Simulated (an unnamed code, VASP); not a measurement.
Al2As3 in VASP and in the unnamed code

File INCAR:

```
PREC     = Accurate       # precision mode
ENCUT    = 520            # plane-wave cutoff, eV
EDIFF    = 1E-6           # SCF threshold, eV
ISMEAR   = 0              # smearing method
SIGMA    = 0.1            # smearing width, eV
LREAL    = False          # projectors in reciprocal space
LASPH    = True           # aspherical terms in the spheres
NELM     = 60             # most SCF steps
ALGO     = Normal         # electronic algorithm
ISIF     = 2              # what is computed and relaxed
LWAVE    = False          # write WAVECAR
LCHARG   = True           # write CHGCAR
GGA      = PE             # functional
LELF     = True           # ELF
LVHAR    = True         
NBANDS   = 18             # bands
```

Contents of KPOINTS:

```
Automatic mesh
0
Gamma
  6 6 6
```

POSCAR

```
Al2As3
1.0
    1.8008585630      1.0397261761      8.3478929353
   -1.8008585630      1.0397261761      8.3478929353
    0.0000000000     -2.0794523522      8.3478929353
Al As
2 3
Direct
    0.4000000000      0.4000000000      0.4000000000
    0.6000000000      0.6000000000      0.6000000000
    0.0000000000      0.0000000000      0.0000000000
    0.2095000000      0.2095000000      0.2095000000
    0.7905000000      0.7905000000      0.7905000000
```

Input for the unnamed code:

```yaml
crystal:
  lattice:
    - [1.800858563, 1.0397261761, 8.3478929353]
    - [-1.800858563, 1.0397261761, 8.3478929353]
    - [0.0, -2.0794523522, 8.3478929353]
  atoms:
    - { symbol: Al, position: [0.4, 0.4, 0.4] }
    - { symbol: Al, position: [0.6, 0.6, 0.6] }
    - { symbol: As, position: [0.0, 0.0, 0.0] }
    - { symbol: As, position: [0.2095, 0.2095, 0.2095] }
    - { symbol: As, position: [0.7905, 0.7905, 0.7905] }
basis:
  ecutwfc: 420
kpoints:
  mp_grid: { grid: [6, 6, 6] }
hamiltonian:
  xc: pbe
scf:
  occupations: { method: gaussian, width: 0.1 }
  lower_state_search: "off"
output:
  forces: true
  stress: true
  eigenvalues: true
```

Alike in both runs: task single point; functional PBE; k mesh 6 × 6 × 6; occupations gaussian, width 0.1 eV; no spin polarisation.

|  | VASP | unnamed code |
| --- | --- | --- |
| version | VASP 6.6.1 | unnamed code |
| potentials or method | VASP PAW PBE potentials, release 64 (Al, As) | scalar-relativistic, plane waves, PAW |
| plane-wave cutoff (eV) | 520 | 420 |
| valence electrons in the cell | 21 | 51 |

```tsv
	VASP	unnamed code	unnamed code less VASP
gap on the k mesh at the Fermi level (eV)	none	none	-
pressure (GPa)	3.7	3.5	-0.18
traceless stress, the component that is largest in VASP (GPa)	-3.26	-3.26	-0.006
rms of the force components (eV/Å)	0.297	0.292	-0.0049
```

Atom by atom the forces differ by 0.005 eV/Å (rms over components). A gap of «none» marks a metal or a gap that the smearing closes. VASP's potentials hold 21 valence electrons a cell and the unnamed code's 51, so a difference there can come from the potentials and not from the codes.

Run times:

|  | VASP | unnamed code |
| --- | --- | --- |
| wall time | not given | 4.3 s |
| run on | 1 core | 1 thread |
| processor | Intel Xeon Platinum 8259CL (Skylake/Cascade Lake) | Intel Xeon 6975P-C (Granite Rapids) |
| launch command | `mpirun -np 1 vasp_std > vasp.out` | `dft run input.yaml --threads 1 --pin off --max-ram 2560MiB --backend cpu --events-out ev --progress --plain --runs-dir out` |

Each time is that of a single run on a host shared with other jobs, which can slow it. A run may also have computed things that aren't shown. The unnamed code was a development build. These times show the scale of the cost.
